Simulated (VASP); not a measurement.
# HfO2 (Fm-3m) in VASP: notebook

Aim: see how the results for HfO2 move with the level of theory and the settings. Levels: PBE, r2SCAN. Tasks: single point.

Everything below comes from runs of VASP 6.6.1. Logs are shortened: lines on timing, memory, paths and dates and some standing lists are left out, and cuts for length are marked.

### Step 1. The cell of the first run

It takes space group Fm-3m (No. 225, cubic). The conventional cell has a = 5.058 Å, b = 5.058 Å, c = 5.058 Å, α = 90.00°, β = 90.00°, γ = 90.00°. Hf (site symmetry m-3m) has 8 O at 2.19 Å within 2.9 Å. O (site symmetry -43m) has 4 Hf at 2.19 Å and 6 O at 2.53 Å within 2.9 Å.

### Step 2. Single point, PBE

INCAR reads:

```
SYSTEM = HfO2
PREC = Accurate
ENCUT = 600
EDIFF = 1E-6
ISMEAR = 0
SIGMA = 0.01
LREAL = .FALSE.
LASPH = .TRUE.
NELM = 120
ALGO = Normal
ISIF = 2
LWAVE = .FALSE.
LCHARG = .FALSE.
GGA = PE
NBANDS = 18
GGA_COMPAT = .FALSE.
```

KPOINTS reads:

```
regular mesh
0
G
  4 4 4
  0 0 0
```

POSCAR reads:

```
HfO2
1.0
    0.0000000000      2.5291823190      2.5291823190
    2.5291823190      0.0000000000      2.5291823190
    2.5291823190      2.5291823190      0.0000000000
Hf O
1 2
Direct
    0.0000000000      0.0000000000      0.0000000000
    0.2500000000      0.2500000000      0.2500000000
    0.7500000000      0.7500000000      0.7500000000
```

Potentials or basis: VASP PAW PBE potentials, release 64 (Hf_pv, O).

Started as:

```
$ cat potpaw_PBE.64/Hf_pv/POTCAR potpaw_PBE.64/O/POTCAR > POTCAR
$ mpirun -np 1 vasp_std > vasp.out
```

OUTCAR:

```text
SYSTEM = HfO2
   PREC = Accurate
   ENCUT = 600
   EDIFF = 1E-6
   ISMEAR = 0
   LREAL = .FALSE.
   LASPH = .TRUE.
   NELM = 120
   ISIF = 2
   GGA = PE

 ion  position               nearest neighbor table
   1  0.000  0.000  0.000-   3 2.19   3 2.19   3 2.19   2 2.19   2 2.19   2 2.19   3 2.19   2 2.19

   2  0.250  0.250  0.250-   1 2.19   1 2.19   1 2.19   1 2.19
   3  0.750  0.750  0.750-   1 2.19   1 2.19   1 2.19   1 2.19

  LATTYP: Found a face centered cubic cell.
 ALAT       =     5.0583646380

  Lattice vectors:

 A1 = (   0.0000000000,   2.5291823190,   2.5291823190)
 A2 = (   2.5291823190,   0.0000000000,   2.5291823190)
 A3 = (   2.5291823190,   2.5291823190,   0.0000000000)

Analysis of symmetry for initial positions (statically):
=====================================================================
 Subroutine PRICEL returns:
 Original cell was already a primitive cell.

 Routine SETGRP: Setting up the symmetry group for a
 face centered cubic supercell.

 Subroutine GETGRP returns: Found 48 space group operations
 (whereof 48 operations were pure point group operations)
 out of a pool of 48 trial point group operations.

The static configuration has the point symmetry O_h .

Analysis of symmetry for dynamics (positions and initial velocities):
=====================================================================
 Subroutine PRICEL returns:
 Original cell was already a primitive cell.

 Routine SETGRP: Setting up the symmetry group for a
 face centered cubic supercell.

 Subroutine GETGRP returns: Found 48 space group operations
 (whereof 48 operations were pure point group operations)
 out of a pool of 48 trial point group operations.

The dynamic configuration has the point symmetry O_h .

 Subroutine INISYM returns: Found 48 space group operations
 (whereof 48 operations are pure point group operations),
 and found     1 'primitive' translations

----------------------------------------------------------------------------------------

                                     Primitive cell

  volume of cell :      32.3572

  direct lattice vectors                    reciprocal lattice vectors
     0.000000000  2.529182319  2.529182319    -0.197692351  0.197692351  0.197692351
     2.529182319  0.000000000  2.529182319     0.197692351 -0.197692351  0.197692351
     2.529182319  2.529182319  0.000000000     0.197692351  0.197692351 -0.197692351

  length of vectors
     3.576803937  3.576803937  3.576803937     0.342413197  0.342413197  0.342413197

  position of ions in fractional coordinates (direct lattice)
     0.000000000  0.000000000  0.000000000
     0.250000000  0.250000000  0.250000000
     0.750000000  0.750000000  0.750000000

  ion indices of the primitive-cell ions
   primitive index   ion index
                 1           1
                 2           2
                 3           3

----------------------------------------------------------------------------------------

 KPOINTS: regular mesh

Automatic generation of k-mesh.
 Grid dimensions read from file:
 generate k-points for:    4    4    4

 Generating k-lattice:

  Cartesian coordinates                     Fractional coordinates (reciprocal lattice)
    -0.049423088  0.049423088  0.049423088     0.250000000  0.000000000  0.000000000
     0.049423088 -0.049423088  0.049423088     0.000000000  0.250000000  0.000000000
     0.049423088  0.049423088 -0.049423088     0.000000000  0.000000000  0.250000000

  Length of vectors
     0.085603299  0.085603299  0.085603299

  Shift w.r.t. Gamma in fractional coordinates (k-lattice)
     0.000000000  0.000000000  0.000000000

 Subroutine IBZKPT returns following result:
 ===========================================

 Found      8 irreducible k-points:

 Following reciprocal coordinates:
            Coordinates               Weight
  0.000000  0.000000  0.000000      1.000000
  0.250000  0.000000  0.000000      8.000000
  0.500000  0.000000  0.000000      4.000000
  0.250000  0.250000  0.000000      6.000000
  0.500000  0.250000  0.000000     24.000000
 -0.250000  0.250000  0.000000     12.000000
  0.500000  0.500000  0.000000      3.000000
 -0.250000  0.500000  0.250000      6.000000
   k-points           NKPTS =      8   k-points in BZ     NKDIM =      8   number of bands    NBANDS=     18
   number of dos      NEDOS =    301   number of ions     NIONS =      3
   total plane-waves  NPLWV =  27000
   dimension x,y,z NGX =    30 NGY =   30 NGZ =   30
   dimension x,y,z NGXF=    60 NGYF=   60 NGZF=   60
   ions per type =               1   2
   NGX,Y,Z   is equivalent  to a cutoff of  13.94, 13.94, 13.94 a.u.
   NGXF,Y,Z  is equivalent  to a cutoff of  27.89, 27.89, 27.89 a.u.
 SYSTEM =  HfO2
   PREC   = accura    normal or accurate (medium, high low for compatibility)
   ISTART =      0    job   : 0-new  1-cont  2-samecut
   ICHARG =      2    charge: 1-file 2-atom 10-const
   ISPIN  =      1    spin polarized calculation?
   LNONCOLLINEAR =      F non collinear calculations
   LSORBIT =      F    spin-orbit coupling
   LASPH  =      T    aspherical Exc in radial PAW
   ENCUT  =  600.0 eV  44.10 Ry    6.64 a.u.   7.14  7.14  7.14*2*pi/ulx,y,z
   NELM   =    120;   NELMIN=  2; NELMDL= -5     # of ELM steps
   EDIFF  = 0.1E-05   stopping-criterion for ELM
   LREAL  =      F    real-space projection
   EDIFFG = 0.1E-04   stopping-criterion for IOM
   NSW    =      0    number of steps for IOM
   IBRION =     -1    ionic relax: 0-MD 1-quasi-New 2-CG
   NFREE  =      0    steps in history (QN), initial steepest desc. (CG)
   ISIF   =      2    stress and relaxation
   ISYM   =      2    0-nonsym 1-usesym 2-fastsym
   POTIM  = 0.5000    time-step for ionic-motion
   TEBEG  =    0.0;   TEEND  =   0.0 temperature during run
   PSTRESS=    0.0 pullay stress
   NELECT =      22.0000    total number of electrons
   NUPDOWN=      -1.0000    fix difference up-down
   EMIN   =  10.00;   EMAX   =-10.00  energy-range for DOS
   EFERMI =   0.00;   METHOD = LEGACY
   ISMEAR =     0;   SIGMA  =   0.01  broadening in eV -4-tet -1-fermi 0-gaus
   EFERMI_NEDOS =   21; number of points for ismear=-14 and -15
   IALGO  =     38    algorithm
   IMIX   =      4    mixing-type and parameters
     AMIX     =   0.40;   BMIX     =  1.00
     AMIX_MAG =   1.60;   BMIX_MAG =  1.00
  volume/ion in A,a.u.               =      10.79        72.79
  Fermi-wavevector in a.u.,A,eV,Ry     =   1.439546  2.720348 28.195259  2.072293
  Thomas-Fermi vector in A             =   2.558390
   LORBIT       =      0    0 simple, 1 ext, 2 COOP (PROOUT), +10 PAW based schemes
   GGA     = PE    functional components
   LHFCALC =     F    Hartree Fock is set to
   AEXX    =    0.0000 exact exchange contribution
   IVDW    =     0    specifies the selected vdW correction
   LEPSILON=     F    determine dielectric tensor
   LRPA    =     F    only Hartree local field effects (RPA)
 non-spin polarized calculation
 Gauss-broadening in eV      SIGMA  =   0.01
  energy-cutoff  :      600.00
  volume of cell :       32.36
 maximum number of plane-waves:      1106
 NGX is ok and might be reduce to    30
   NGX = 15   NGY = 15   NGZ = 15

 number of electron      21.9999998 magnetization

 Free energy of the ion-electron system (eV)
  ---------------------------------------------------
  ext. energy  EPLUGINS =         0.00000000
  ---------------------------------------------------
  free energy    TOTEN  =       -30.25069741 eV

  energy without entropy =      -30.25069741  energy(sigma->0) =      -30.25069741

 E-fermi :   4.4308     XC(G=0): -11.8752

 val. band max:        4.3363733644   @ k =   0.5000   0.5000   0.0000
 cond. band min:       8.1579106099   @ k =   0.5000   0.5000   0.0000
 fundamental gap:      3.8215372455
 Fermi energy:         4.4308236564

 k-point     1 :       0.0000    0.0000    0.0000
  band No.  band energies     occupation
      1     -25.3181      2.00000
      2     -25.3181      2.00000
      3     -25.3181      2.00000
      4     -14.4378      2.00000
      5     -11.3712      2.00000
      6      -1.0482      2.00000
      7      -1.0482      2.00000
      8      -1.0482      2.00000
      9       3.7266      2.00000
     10       3.7266      2.00000
     11       3.7266      2.00000
     12       8.2355      0.00000
     13       8.2355      0.00000
     14      10.2299      0.00000
     15      14.8459      0.00000
     16      14.8459      0.00000
     17      14.8459      0.00000
     18      17.9081      0.00000

 k-point     2 :       0.2500    0.0000    0.0000
  band No.  band energies     occupation
      1     -25.5498      2.00000
      2     -25.3438      2.00000
      3     -25.3438      2.00000
      4     -13.7263      2.00000
      5     -11.8892      2.00000
      6      -0.5212      2.00000
      7      -0.5212      2.00000
      8       0.3511      2.00000
      9       2.3618      2.00000
     10       2.9182      2.00000
     11       2.9182      2.00000
     12       8.9663      0.00000
     13       8.9663      0.00000
     14      11.4500      0.00000
     15      13.6396      0.00000
     16      14.0948      0.00000
     17      14.0948      0.00000
     18      17.0770      0.00000

 k-point     3 :       0.5000    0.0000    0.0000
  band No.  band energies     occupation
      1     -25.7642      2.00000
      2     -25.3694      2.00000
      3     -25.3694      2.00000
      4     -13.1945      2.00000
      5     -12.0705      2.00000
      6      -0.0046      2.00000
      7      -0.0046      2.00000
      8       1.2826      2.00000
      9       1.5938      2.00000
     10       2.4979      2.00000
     11       2.4979      2.00000
     12       8.9720      0.00000
     13       8.9721      0.00000
     14      11.3875      0.00000
     15      13.4264      0.00000
     16      13.7926      0.00000
     17      13.7926      0.00000
     18      16.9898      0.00000

 k-point     4 :       0.2500    0.2500    0.0000
  band No.  band energies     occupation
      1     -25.5665      2.00000
      2     -25.3818      2.00000
      3     -25.3818      2.00000
      4     -13.4221      2.00000
      5     -12.0927      2.00000
      6      -0.3698      2.00000
      7      -0.3698      2.00000
      8       0.2423      2.00000
      9       1.2529      2.00000
     10       3.6593      2.00000
     11       3.6593      2.00000
     12       8.8643      0.00000
     13       8.9638      0.00000
     14      12.6337      0.00000
     15      13.2059      0.00000
     16      13.2059      0.00000
     17      13.4800      0.00000
     18      17.7601      0.00000

 k-point     5 :       0.5000    0.2500    0.0000
  band No.  band energies     occupation
      1     -25.7029      2.00000
      2     -25.4881      2.00000
      3     -25.4073      2.00000
      4     -12.7516      2.00000
      5     -12.3414      2.00000
      6      -0.9721      2.00000
      7       0.2598      2.00000
      8       0.4148      2.00000
      9       2.6370      2.00000
     10       2.9918      2.00000
     11       3.1327      2.00000
     12       8.8703      0.00000
     13       9.4535      0.00000
     14      11.5113      0.00000
     15      12.3927      0.00000
     16      13.0550      0.00000
     17      15.5363      0.00000
     18      17.6891      0.00000

 k-point     6 :      -0.2500    0.2500    0.0000
  band No.  band energies     occupation
      1     -25.6387      2.00000
      2     -25.5029      2.00000
      3     -25.3696      2.00000
      4     -12.9714      2.00000
      5     -12.2796      2.00000
      6      -0.6553      2.00000
      7       0.6150      2.00000
      8       0.6549      2.00000
      9       1.5308      2.00000
     10       2.2354      2.00000
     11       3.6328      2.00000
     12       8.6891      0.00000
     13       9.6318      0.00000
     14      11.7179      0.00000
     15      12.2647      0.00000
     16      13.6022      0.00000
     17      15.2470      0.00000
     18      17.4989      0.00000

 k-point     7 :       0.5000    0.5000    0.0000
  band No.  band energies     occupation
      1     -25.7902      2.00000
      2     -25.4449      2.00000
      3     -25.4449      2.00000
      4     -12.6758      2.00000
      5     -12.2386      2.00000
      6      -2.1758      2.00000
      7       0.8591      2.00000
      8       0.8591      2.00000
      9       2.7984      2.00000
     10       2.7984      2.00000
     11       4.3364      2.00000
     12       8.1579      0.00000
     13       9.8782      0.00000
     14      11.0358      0.00000
     15      12.5599      0.00000
     16      12.5599      0.00000
     17      17.6578      0.00000
     18      17.8185      0.00000

 k-point     8 :      -0.2500    0.5000    0.2500
  band No.  band energies     occupation
      1     -25.6212      2.00000
      2     -25.6212      2.00000
      3     -25.4471      2.00000
      4     -12.4512      2.00000
      5     -12.4512      2.00000
      6      -0.9907      2.00000
      7      -0.7516      2.00000
      8       1.7652      2.00000
      9       1.7652      2.00000
     10       2.9397      2.00000
     11       4.1270      2.00000
     12       9.1940      0.00000
     13       9.5291      0.00000
     14      11.4792      0.00000
     15      11.4792      0.00000
     16      12.7116      0.00000
     17      17.2908      0.00000
     18      17.8201      0.00000

------------------------ aborting loop because EDIFF is reached ----------------------------------------

  FORCE on cell =-STRESS in cart. coord.  units (eV):
  Direction    XX          YY          ZZ          XY          YZ          ZX
  --------------------------------------------------------------------------------------
  -------------------------------------------------------------------------------------
  Total        0.3809889      0.3809889      0.3809889      0.0000000     -0.0000000      0.0000000
  in kB       18.8648150     18.8648150     18.8648150      0.0000000     -0.0000000      0.0000000
  external PRESSURE =      18.8648150 kB  Pullay stress =       0.0000000 kB

 VOLUME and BASIS-vectors are now :
 -----------------------------------------------------------------------------
  energy-cutoff  :      600.00
  volume of cell :       32.36
      direct lattice vectors                 reciprocal lattice vectors
     0.000000000  2.529182319  2.529182319    -0.197692351  0.197692351  0.197692351
     2.529182319  0.000000000  2.529182319     0.197692351 -0.197692351  0.197692351
     2.529182319  2.529182319  0.000000000     0.197692351  0.197692351 -0.197692351

 POSITION                                       TOTAL-FORCE (eV/Angst)
 -----------------------------------------------------------------------------------
      0.00000      0.00000      0.00000        -0.000000     -0.000000     -0.000000
      1.26459      1.26459      1.26459         0.000000      0.000000      0.000000
      3.79377      3.79377      3.79377        -0.000000     -0.000000     -0.000000
 -----------------------------------------------------------------------------------
    total drift:                                0.000000     -0.000000      0.000000

  FREE ENERGIE OF THE ION-ELECTRON SYSTEM (eV)
  ---------------------------------------------------
  free  energy   TOTEN  =       -30.2506974130 eV

  energy  without entropy=      -30.2506974130  energy(sigma->0) =      -30.25069741
```

Run time: 5.1 s. Hardware: 1 thread of Intel Xeon 6975P-C (Granite Rapids), shared host; peak memory 0.17 GiB.

What came out:

```
Free energy            : -30.2507 eV
Pressure               : 1.9 GPa
Band gap on the k mesh : 3.82 eV, direct
```

Levels at points of the mesh, in eV from the valence-band top:
```tsv
k point	band 8	band 9	band 10	band 11	band 12	band 13	band 14	band 15
(0.00, 0.00, 0.00)	-5.38	-0.61	-0.61	-0.61	3.90	3.90	5.89	10.51
(0.50, 0.00, 0.00)	-3.05	-2.74	-1.84	-1.84	4.64	4.64	7.05	9.09
(0.50, 0.50, 0.00)	-3.48	-1.54	-1.54	0.00	3.82	5.54	6.70	8.22
```

Caveat: the k points lie up to 0.54 Å⁻¹ apart; spin-orbit coupling is left out, which moves the levels of the heavy elements.

### Step 3. Single point, r2SCAN

POSCAR is that of step 2.

INCAR.step1 reads:

```
PREC = Accurate ; ENCUT = 660
ISMEAR = 0 ; SIGMA = 0.01
LREAL = False ; LASPH = True
NELM = 120 ; NBANDS = 18
GGA = PE ; ALGO = Normal
EDIFF = 1E-5 ; LWAVE = True
LCHARG = False ; GGA_COMPAT = False
```

INCAR.step2 reads:

```
PREC = Accurate ; ENCUT = 660
EDIFF = 1E-6 ; ISMEAR = 0
SIGMA = 0.01 ; LREAL = False
LASPH = True ; NELM = 120
ALGO = Normal ; ISIF = 2
LWAVE = False ; LCHARG = False
METAGGA = R2SCAN ; LMIXTAU = True
NBANDS = 18 ; ISTART = 1
GGA_COMPAT = False
```

KPOINTS reads:

```
regular mesh
0
Gamma
  4 4 4
```

Potentials or basis: VASP PAW PBE potentials, release 64 (Hf_pv, O).

Started as:

```
$ cat potpaw_PBE.64/Hf_pv/POTCAR potpaw_PBE.64/O/POTCAR > POTCAR
$ cp INCAR.step1 INCAR
$ mpirun -np 1 vasp_std > vasp.out
$ cp INCAR.step2 INCAR
$ mpirun -np 1 vasp_std > vasp.out
```

Wall time 22 s (1 thread of Intel Xeon 6975P-C (Granite Rapids), shared host); peak memory 0.17 GiB.

Results (log left out):

```yaml
Free_energy: -68.5596 eV
Pressure: -4.3 GPa
Band_gap_on_the_k_mesh: 4.32 eV, direct
```

Levels at points of the mesh, in eV from the valence-band top:
```tsv
k point	band 9	band 10	band 11	band 12	band 13	band 14
(0.00, 0.00, 0.00)	-0.64	-0.64	-0.64	4.43	4.43	6.52
(0.50, 0.00, 0.00)	-2.82	-1.90	-1.90	5.13	5.13	7.56
(0.50, 0.50, 0.00)	-1.56	-1.56	0.00	4.32	6.05	7.24
```

Caveat: the k points lie up to 0.54 Å⁻¹ apart; the PAW data sets were made with another functional, which shifts forces and pressure a little; spin-orbit coupling is left out, which moves the levels of the heavy elements.

### Step 4. Single point, PBE

INCAR reads:

```
ALGO = Normal ; EDIFF = 1E-6
ENCUT = 600 ; GGA = PE
GGA_COMPAT = F ; ISIF = 2
ISMEAR = 0 ; LASPH = T
LCHARG = F ; LREAL = F
LWAVE = F ; NBANDS = 18
NELM = 120 ; PREC = Accurate
SIGMA = 0.01
```

KPOINTS reads:

```
k-points
0
Gamma
  6 6 6
```

POSCAR is that of step 3.

Started as:

```
$ cat potpaw_PBE.64/Hf_pv/POTCAR potpaw_PBE.64/O/POTCAR > POTCAR
$ mpirun -np 1 vasp_std > vasp.out
```

Run time: 7.8 s. Hardware: 1 thread of Intel Xeon 6975P-C (Granite Rapids), shared host; peak memory 0.17 GiB.

The run converged. Its results:

```yaml
Free_energy: -30.2515 eV
Pressure: 1.9 GPa
Band_gap_on_the_k_mesh: 3.82 eV, direct
```

Levels at points of the mesh, in eV from the valence-band top:
| k point | band 9 | band 10 | band 11 | band 12 | band 13 | band 14 |
| --- | --- | --- | --- | --- | --- | --- |
| (0.00, 0.00, 0.00) | -0.61 | -0.61 | -0.61 | 3.90 | 3.90 | 5.89 |
| (0.50, 0.00, 0.00) | -2.74 | -1.84 | -1.84 | 4.64 | 4.64 | 7.05 |
| (0.50, 0.50, 0.00) | -1.54 | -1.54 | 0.00 | 3.82 | 5.54 | 6.70 |

Caveat: spin-orbit coupling is left out, which moves the levels of the heavy elements.

### Step 5. Summary

| level | k mesh | cutoff (eV) | gap on the mesh (eV) | pressure (GPa) |
| --- | --- | --- | --- | --- |
| PBE | 4 × 4 × 4 | 600 | 3.82 | 1.9 |
| r2SCAN | 4 × 4 × 4 | 660 | 4.32 | -4.3 |
| PBE | 6 × 6 × 6 | 600 | 3.82 | 1.9 |

Alike in all rows: task single point; potentials or basis VASP PAW PBE potentials, release 64 (Hf_pv, O); no spin polarisation; cell as given; smearing gaussian 0.01 eV.

Caveats: some runs use coarse meshes; spin-orbit coupling is left out, which moves the levels of the heavy elements; the PAW data sets were made with another functional, which shifts forces and pressure a little (some runs).

Absolute energies hang on the potentials; compare differences alone.
